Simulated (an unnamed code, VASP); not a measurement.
## Si: VASP beside the unnamed code

INCAR

```
PREC = Accurate ; ENCUT = 500
EDIFF = 1E-6 ; ISMEAR = 0
SIGMA = 0.03 ; LREAL = F
LASPH = T ; NELM = 120
ALGO = Normal ; ISIF = 2
LWAVE = F ; LCHARG = F
NBANDS = 16 ; GGA_COMPAT = F
```

File KPOINTS:

```
Automatic mesh
0
Gamma
  12 12 6
```

POSCAR

```
Si
1.0
    3.8019755419      0.0000000000      0.0000000000
   -1.9009877710      3.2926074038      0.0000000000
    0.0000000000      0.0000000000      6.2891200223
Si
4
Direct
    0.2938801600      0.6666666667      0.0630332891
    0.6666666667      0.3333333333      0.5630332891
    0.3333333333      0.6666666667      0.4369667109
    0.6666666667      0.3333333333      0.9369667109
```

Input for the unnamed code:

```yaml
crystal:
  lattice:
    - [3.8019755419, 0.0, 0.0]
    - [-1.900987771, 3.2926074038, 0.0]
    - [0.0, 0.0, 6.2891200223]
  atoms:
    - { symbol: Si, position: [0.29388016, 0.6666666667, 0.0630332891] }
    - { symbol: Si, position: [0.6666666667, 0.3333333333, 0.5630332891] }
    - { symbol: Si, position: [0.3333333333, 0.6666666667, 0.4369667109] }
    - { symbol: Si, position: [0.6666666667, 0.3333333333, 0.9369667109] }
basis:
  ecutwfc: 420
kpoints:
  mp_grid: { grid: [12, 12, 6] }
hamiltonian:
  xc: lda
scf:
  occupations: { method: gaussian, width: 0.03 }
output:
  forces: true
  stress: true
  eigenvalues: true
```

Alike in both runs: task single point; functional LDA; k mesh 12 × 12 × 6; occupations gaussian, width 0.03 eV; no spin polarisation.

|  | VASP | unnamed code |
| --- | --- | --- |
| version | VASP 6.6.1 | unnamed code |
| potentials or method | VASP PAW LDA potentials, release 64 (Si) | scalar-relativistic, plane waves, PAW |
| plane-wave cutoff (eV) | 500 | 420 |
| valence electrons in the cell | 16 | 16 |

The unnamed code gave:

```
gap on the k mesh at the Fermi level (eV)                     : none
pressure (GPa)                                                : 0.4
traceless stress, the component that is largest in VASP (GPa) : 2.61
rms of the force components (eV/Å)                            : 0.808
```

Task: What did VASP give for the same quantities?

Result: gap on the k mesh at the Fermi level (eV): none; pressure (GPa): 0.5; traceless stress, the component that is largest in VASP (GPa): 2.63; rms of the force components (eV/Å): 0.808.

LDA's correlation is that of Perdew and Zunger in VASP and of Perdew and Wang (1992) in the unnamed code. Atom by atom the forces differ by 0.000 eV/Å (rms over components). A gap of «none» marks a metal or a gap that the smearing closes.

Time and hardware:

- unnamed code: 20 s of wall time on 2 threads of an Arm Neoverse V1, started by `dft run input.yaml --threads 2 --pin off --max-ram 5120MiB --backend cpu --events-out ev --progress --plain --runs-dir out`.

Each time is that of a single run on a shared host, so it is rough. A time includes anything else that the run computed. The unnamed code was a development build.
